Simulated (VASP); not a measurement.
# Ru4N (Pm-3m) in VASP: notebook, part 2 of 2

VASP 6.6.1. The steps go on from the part before.

**3. Single point, PBE, collinear spin, antiferromagnetic start**

This run uses another cell than the first one, of 19.29 Å³/atom.

INCAR

```
SYSTEM = Ru4N
PREC = Accurate
ENCUT = 600
EDIFF = 1E-6
ISMEAR = 0
SIGMA = 0.1
LREAL = .False.
LASPH = .True.
NELM = 200
ALGO = Normal
ISIF = 2
LWAVE = .False.
LCHARG = .False.
ISPIN = 2
MAGMOM = -1 1 1 -1 0
LORBIT = 11
LMAXMIX = 4
GGA = PE
NBANDS = 42
GGA_COMPAT = .False.
```

KPOINTS

```
Automatic mesh
0
Gamma
  4 4 4
  0 0 0
```

POSCAR

```
Ru4N
1.0
    4.5863433646      0.0000000000      0.0000000000
    0.0000000000      4.5863464308      0.0000000000
    0.0000000000      0.0000000000      4.5863464308
Ru N
4 1
Direct
    0.5000000000      0.0000000000      0.0000000000
    0.0000000000      0.5000000000      0.0000000000
    0.0000000000      0.0000000000      0.5000000000
    0.0000000000      0.0000000000      0.0000000000
    0.5000000000      0.5000000000      0.5000000000
```

Potentials or basis: VASP PAW PBE potentials, release 64 (Ru_pv, N).

Run with:

```sh
$ cat potpaw_PBE.64/Ru_pv/POTCAR potpaw_PBE.64/N/POTCAR > POTCAR
$ mpirun -np 1 vasp_std > vasp.out
```

OUTCAR:

```text
SYSTEM = Ru4N
   PREC = Accurate
   ENCUT = 600
   EDIFF = 1E-6
   ISMEAR = 0
   LREAL = .False.
   LASPH = .True.
   NELM = 200
   ISIF = 2
   ISPIN = 2
   LORBIT = 11
   GGA = PE

 ion  position               nearest neighbor table
   1  0.500  0.000  0.000-   4 2.29   4 2.29   2 3.24   3 3.24   2 3.24   2 3.24   3 3.24   3 3.24
                             3 3.24   2 3.24
   2  0.000  0.500  0.000-   4 2.29   4 2.29   1 3.24   1 3.24   1 3.24   1 3.24   3 3.24   3 3.24
                             3 3.24   3 3.24
   3  0.000  0.000  0.500-   4 2.29   4 2.29   1 3.24   1 3.24   1 3.24   1 3.24   2 3.24   2 3.24
                             2 3.24   2 3.24
   4  0.000  0.000  0.000-   1 2.29   1 2.29   3 2.29   3 2.29   2 2.29   2 2.29
   5  0.500  0.500  0.500-

  LATTYP: Found a simple cubic cell.
 ALAT       =     4.5863433646

  Lattice vectors:

 A1 = (   4.5863433646,   0.0000000000,   0.0000000000)
 A2 = (   0.0000000000,   4.5863464308,   0.0000000000)
 A3 = (   0.0000000000,   0.0000000000,   4.5863464308)

Analysis of symmetry for initial positions (statically):
=====================================================================
 Subroutine PRICEL returns:
 Original cell was already a primitive cell.

 Routine SETGRP: Setting up the symmetry group for a
 simple cubic supercell.

 Subroutine GETGRP returns: Found 48 space group operations
 (whereof 48 operations were pure point group operations)
 out of a pool of 48 trial point group operations.

The static configuration has the point symmetry O_h .

Analysis of symmetry for dynamics (positions and initial velocities):
=====================================================================
 Subroutine PRICEL returns:
 Original cell was already a primitive cell.

 Routine SETGRP: Setting up the symmetry group for a
 simple cubic supercell.

 Subroutine GETGRP returns: Found 48 space group operations
 (whereof 48 operations were pure point group operations)
 out of a pool of 48 trial point group operations.

The dynamic configuration has the point symmetry O_h .

Analysis of structural, dynamic, and magnetic symmetry:
[... 167 lines left out ...]

 spin component 1

 k-point     1 :       0.0000    0.0000    0.0000
  band No.  band energies     occupation
      1     -38.9258      1.00000
      2     -38.9258      1.00000
      3     -38.8335      1.00000
      4     -36.9974      1.00000
      5     -36.9964      1.00000
      6     -36.9730      1.00000
[... 799 lines left out ...]
     41      11.1197      0.00000
     42      11.1203      0.00000
 Fermi energy:         5.7122078101

 spin component 2

 k-point     1 :       0.0000    0.0000    0.0000
  band No.  band energies     occupation
      1     -38.9007      1.00000
      2     -38.8422      1.00000
      3     -38.8422      1.00000
      4     -36.7632      1.00000
      5     -36.7632      1.00000
      6     -36.5743      1.00000
[... 799 lines left out ...]
     41      11.1512      0.00000
     42      11.1971      0.00000

------------------------ aborting loop because EDIFF is reached ----------------------------------------

  FORCE on cell =-STRESS in cart. coord.  units (eV):
  Direction    XX          YY          ZZ          XY          YZ          ZX
  --------------------------------------------------------------------------------------
  -------------------------------------------------------------------------------------
  Total        0.0764913      0.0045542      0.0045542      0.0000000     -0.0000000     -0.0000000
  in kB        1.2703471      0.0756347      0.0756347      0.0000000     -0.0000000     -0.0000000
  external PRESSURE =       0.4738722 kB  Pullay stress =       0.0000000 kB

 VOLUME and BASIS-vectors are now :
 -----------------------------------------------------------------------------
  energy-cutoff  :      600.00
  volume of cell :       96.47
      direct lattice vectors                 reciprocal lattice vectors
     4.586343365  0.000000000  0.000000000     0.218038625  0.000000000  0.000000000
     0.000000000  4.586346431  0.000000000     0.000000000  0.218038479  0.000000000
     0.000000000  0.000000000  4.586346431     0.000000000  0.000000000  0.218038479

 POSITION                                       TOTAL-FORCE (eV/Angst)
 -----------------------------------------------------------------------------------
      2.29317      0.00000      0.00000         0.000000      0.000000      0.000000
      0.00000      2.29317      0.00000         0.000000      0.000000      0.000000
      0.00000      0.00000      2.29317         0.000000      0.000000      0.000000
      0.00000      0.00000      0.00000         0.000000      0.000000      0.000000
      2.29317      2.29317      2.29317         0.000000      0.000000      0.000000
 -----------------------------------------------------------------------------------
    total drift:                               -0.000000      0.000000     -0.000000

  FREE ENERGIE OF THE ION-ELECTRON SYSTEM (eV)
  ---------------------------------------------------
  free  energy   TOTEN  =       -30.8367200814 eV

  energy  without entropy=      -30.7972374889  energy(sigma->0) =      -30.81697879

 total charge

# of ion       s       p       d       tot
------------------------------------------
    1        0.283   6.150   6.036  12.468
    2        0.284   6.150   6.028  12.463
    3        0.284   6.150   6.028  12.463
    4        0.609   6.363   6.196  13.168
    5        1.373   1.870   0.000   3.244
--------------------------------------------------
tot          2.833  26.683  24.289  53.805

 magnetization (x)

# of ion       s       p       d       tot
------------------------------------------
    1       -0.014  -0.006  -0.468  -0.488
    2        0.008   0.004   0.847   0.859
    3        0.008   0.004   0.847   0.859
    4       -0.003  -0.004  -0.056  -0.063
    5       -0.000   0.015   0.000   0.014
--------------------------------------------------
tot         -0.002   0.014   1.169   1.181
```

stdout:

```text
POSCAR found type information on POSCAR RuN
 POSCAR found :  2 types and       5 ions
 scaLAPACK will be used
 LDA part: xc-table for (Slater+PW92), standard interpolation
 POSCAR, INCAR and KPOINTS ok, starting setup
 FFT: planning ... GRIDC
 FFT: planning ... GRID_SOFT
 FFT: planning ... GRID
 WAVECAR not read
 entering main loop
```

Wall time 6.1 min (1 thread of Oxide Virtual Turin-like, shared host); peak memory 0.32 GiB.

Results:

| Quantity | Value |
| --- | --- |
| Free energy | -30.8367 eV |
| Pressure | 0.0 GPa |
| Net moment | 1.22 μB per cell |
| Site moments | Ru -0.49, +0.86, -0.06 (each value once); N +0.01 μB |
| Valence electrons inside the program's atomic spheres | Ru 12.47, 12.46, 13.17 (each value once); N 3.24 |

Stress tensor (GPa, compression positive):
```
0.13 0.00 0.00
0.00 0.01 0.00
0.00 0.00 0.01
```

Levels at points of the mesh, in eV from the Fermi level:
Spin up:
| k point | band 27 | band 28 | band 29 | band 30 | band 31 | band 32 | band 33 | band 34 | band 35 | band 36 |
| --- | --- | --- | --- | --- | --- | --- | --- | --- | --- | --- |
| (0.00, 0.00, 0.00) | -0.94 | -0.27 | -0.17 | -0.07 | -0.07 | 0.22 | 1.60 | 1.72 | 1.72 | 2.40 |
| (0.50, 0.00, 0.00) | -0.84 | -0.71 | -0.58 | -0.34 | -0.27 | 0.10 | 0.10 | 0.99 | 0.99 | 1.45 |
| (0.00, 0.50, 0.00) | -1.23 | -1.01 | -0.63 | -0.29 | -0.07 | 0.23 | 0.57 | 1.04 | 1.27 | 1.41 |
| (0.50, 0.50, 0.00) | -1.29 | -1.22 | -0.97 | -0.86 | -0.24 | 0.03 | 0.06 | 0.69 | 0.71 | 0.96 |
| (0.00, 0.50, 0.50) | -1.60 | -1.46 | -0.66 | -0.41 | -0.17 | -0.17 | -0.12 | 0.56 | 1.06 | 1.24 |
| (0.50, 0.50, 0.50) | -1.68 | -1.32 | -1.10 | -1.10 | -0.96 | -0.70 | -0.36 | -0.14 | -0.14 | 0.02 |
Spin down:
| k point | band 26 | band 27 | band 28 | band 29 | band 30 | band 31 | band 32 | band 33 | band 34 | band 35 |
| --- | --- | --- | --- | --- | --- | --- | --- | --- | --- | --- |
| (0.00, 0.00, 0.00) | -0.96 | -0.19 | -0.19 | 0.09 | 0.09 | 0.29 | 0.66 | 1.77 | 1.77 | 1.84 |
| (0.50, 0.00, 0.00) | -1.26 | -1.15 | -0.96 | -0.27 | 0.01 | 0.29 | 0.67 | 0.67 | 1.34 | 1.34 |
| (0.00, 0.50, 0.00) | -0.99 | -0.81 | -0.42 | -0.36 | -0.12 | 0.09 | 0.25 | 0.55 | 1.11 | 1.32 |
| (0.50, 0.50, 0.00) | -1.40 | -1.17 | -1.10 | -0.21 | -0.18 | -0.15 | 0.16 | 0.17 | 0.79 | 1.09 |
| (0.00, 0.50, 0.50) | -1.14 | -1.14 | -0.93 | -0.89 | -0.57 | 0.28 | 0.33 | 0.33 | 0.73 | 0.78 |
| (0.50, 0.50, 0.50) | -1.55 | -1.25 | -1.25 | -1.18 | -0.98 | -0.98 | -0.36 | -0.23 | 0.20 | 0.23 |

**4. Relaxation of cell and atoms, PBE, collinear spin, antiferromagnetic start**

INCAR

```
ALGO = Normal
EDIFF = 1E-7
EDIFFG = -0.04
ENCUT = 600
GGA = PE
GGA_COMPAT = False
IBRION = 2
ISIF = 3
ISMEAR = 0
ISPIN = 2
LASPH = True
LCHARG = False
LMAXMIX = 4
LORBIT = 11
LREAL = False
LWAVE = False
MAGMOM = -1 1 1 -1 0
NELM = 200
NELMIN = 4
NSW = 90
PREC = Accurate
SIGMA = 0.1
```

KPOINTS

```
k-points
0
Gamma
  4 4 4
```

POSCAR: that of step 3 with these lines changed.

```diff
@@ -2,5 +2,5 @@
 1.0
-    4.5863433646      0.0000000000      0.0000000000
-    0.0000000000      4.5863464308      0.0000000000
-    0.0000000000      0.0000000000      4.5863464308
+    3.9292696700      0.0000000000      0.0000000000
+    0.0000000000      3.9292696700      0.0000000000
+    0.0000000000      0.0000000000      3.9292696700
 Ru N
```

Run with:

```sh
$ cat potpaw_PBE.64/Ru_pv/POTCAR potpaw_PBE.64/N/POTCAR > POTCAR
$ mpirun -np 1 vasp_std > vasp.out
```

Wall time 56 min (1 thread of Oxide Virtual Turin-like, shared host); peak memory 0.23 GiB.

It converged, with:

| Property | Result |
| --- | --- |
| Free energy | -30.7939 eV |
| Relaxed volume | 19.22 Å³/atom |
| Relaxed cell | a = 4.583 Å, b = 4.579 Å, c = 4.579 Å, α = 90.00°, β = 90.00°, γ = 90.00° |
| Space group after relaxing (to 0.1 Å) | Pm-3m (No. 221) |
| Pressure after relaxing | 0.3 GPa |
| Net moment | -1.16 μB per cell |
| Site moments | Ru +0.50, -0.84, +0.06 (each value once); N +0.00 μB |
| Valence electrons inside the program's atomic spheres | Ru 12.47, 13.18 (each value once); N 3.25 |

Stress tensor (GPa, compression positive):
```
0.18 0.00 0.00
0.00 0.32 0.00
0.00 0.00 0.32
```

Final structure:
```
CELL_PARAMETERS angstrom
4.58343 0.00000 0.00000
0.00000 4.57855 0.00000
0.00000 0.00000 4.57855
ATOMIC_POSITIONS crystal
Ru 0.50000 0.00000 0.00000
Ru 0.00000 0.50000 0.00000
Ru 0.00000 0.00000 0.50000
Ru 0.00000 0.00000 0.00000
N 0.50000 0.50000 0.50000
```

Levels at points of the mesh, in eV from the Fermi level:
Spin up:
| k point | band 26 | band 27 | band 28 | band 29 | band 30 | band 31 | band 32 | band 33 | band 34 | band 35 |
| --- | --- | --- | --- | --- | --- | --- | --- | --- | --- | --- |
| (0.00, 0.00, 0.00) | -0.98 | -0.20 | -0.20 | 0.08 | 0.08 | 0.28 | 0.66 | 1.77 | 1.77 | 1.85 |
| (0.50, 0.00, 0.00) | -1.28 | -1.16 | -0.96 | -0.28 | 0.00 | 0.28 | 0.66 | 0.66 | 1.35 | 1.35 |
| (0.00, 0.50, 0.00) | -1.01 | -0.82 | -0.43 | -0.37 | -0.12 | 0.08 | 0.24 | 0.54 | 1.11 | 1.33 |
| (0.50, 0.50, 0.00) | -1.41 | -1.18 | -1.11 | -0.22 | -0.18 | -0.15 | 0.14 | 0.15 | 0.78 | 1.09 |
| (0.00, 0.50, 0.50) | -1.16 | -1.16 | -0.94 | -0.90 | -0.58 | 0.27 | 0.32 | 0.32 | 0.71 | 0.78 |
| (0.50, 0.50, 0.50) | -1.56 | -1.26 | -1.26 | -1.20 | -1.00 | -1.00 | -0.35 | -0.24 | 0.19 | 0.37 |
Spin down:
| k point | band 29 | band 30 | band 31 | band 32 | band 33 | band 34 |
| --- | --- | --- | --- | --- | --- | --- |
| (0.00, 0.00, 0.00) | -0.17 | -0.06 | -0.06 | 0.23 | 1.62 | 1.73 |
| (0.50, 0.00, 0.00) | -0.58 | -0.34 | -0.27 | 0.11 | 0.11 | 1.01 |
| (0.00, 0.50, 0.00) | -0.62 | -0.29 | -0.06 | 0.24 | 0.58 | 1.06 |
| (0.50, 0.50, 0.00) | -0.96 | -0.85 | -0.23 | 0.04 | 0.07 | 0.70 |
| (0.00, 0.50, 0.50) | -0.65 | -0.41 | -0.16 | -0.16 | -0.13 | 1.06 |
| (0.50, 0.50, 0.50) | -1.10 | -1.10 | -0.96 | -0.69 | -0.35 | -0.13 |

Caveat: the k points lie up to 0.34 Å⁻¹ apart in the final cell; the volume moved by over 15 % at a fixed basis, so the end points are rough; the highest band is partly filled, so the run has too few bands.

**5. The runs side by side**

```csv
task,cell,gap on the mesh (eV),pressure (GPa),moment (μB)
single point,"a = 3.929 Å, 5 atoms",none,177.7,0.59
single point,"a = 4.586 Å, 5 atoms",none,0.0,1.22
relaxation of cell and atoms,"relaxed from a = 3.929 Å, 5 atoms",none,0.3,1.16
```

Alike in all rows: level PBE; potentials or basis VASP PAW PBE potentials, release 64 (Ru_pv, N); spin collinear, antiferromagnetic start; k mesh 4 × 4 × 4; cutoff (eV) 600; smearing gaussian 0.1 eV.

Caveats: some runs use coarse meshes; atoms lie so close that the PAW spheres overlap strongly, which falsifies energies and pressures (at least some runs); a moment this small can come from the mesh or the smearing (at least some runs); the volume moved by over 15 % at a fixed basis, so the end points are rough (at least some runs); the highest band is partly filled, so the run has too few bands (at least some runs).

Total energies depend on the potentials used, so only differences within one code and one set of settings carry meaning.
